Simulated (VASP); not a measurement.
InBiO2:

```
In Bi O
1.0
     4.55088    0.00000    0.00000
     0.00000    4.55088    0.00000
     0.00000    0.00000    4.80839
In Bi O
1 1 2
Direct
  0.00000 0.00000 0.50000
  0.00000 0.00000 0.00000
  0.00000 0.50000 0.00000
  0.50000 0.00000 0.00000
```

The cell was generated, and may not be a known phase.

```yaml
Program: VASP 6.6.1
Task: relaxation of cell and atoms
Functional: PBE
Potentials_or_basis: VASP PAW PBE potentials, release 64 (In_d, Bi_d, O)
Cutoff: 600 eV
k_mesh: 3 × 3 × 3
Occupations: gaussian, width 0.15 eV
Spin: no spin polarisation
```

At the start: pressure 11.0 GPa; volume 24.90 Å³/atom.

Task: Where does the relaxation end?

Result: Over 6 steps the energy falls by 608.8 meV/atom and the volume is 28.53 Å³/atom (+14.6 %); space group P4/mmm (No. 123, to 0.1 Å) before and after.

Step by step:
```csv
step,energy change (eV),largest force (eV/Å),pressure (GPa),volume (Å³)
1,0.0000,0.0000,10.98,99.58
2,-2.3016,0.0000,-1.58,121.65
3,-2.4101,0.0000,-0.39,114.72
4,-2.4291,0.0000,-0.84,116.73
5,-2.4290,0.0000,-0.78,116.42
6,-2.4351,0.0000,0.17,114.13
```

Final structure:
```
In Bi O
1.0
     4.37036    0.00000    0.00000
     0.00000    4.37036    0.00000
     0.00000    0.00000    5.97530
In Bi O
1 1 2
Direct
  0.00000 0.00000 0.50000
  0.00000 0.00000 0.00000
  0.00000 0.50000 0.00000
  0.50000 0.00000 0.00000
```

Caveat: the k points lie up to 0.48 Å⁻¹ apart in the final cell; a cell axis changed by over 15 % at a fixed basis, so the end point is rough.

The PBE cell relaxation behind this (4 atoms in its input) took 75 s of wall time on one MPI rank of Intel Xeon 8481C. Launch command: `mpirun -np 1 vasp_std > vasp.out`. The host was shared with other jobs.
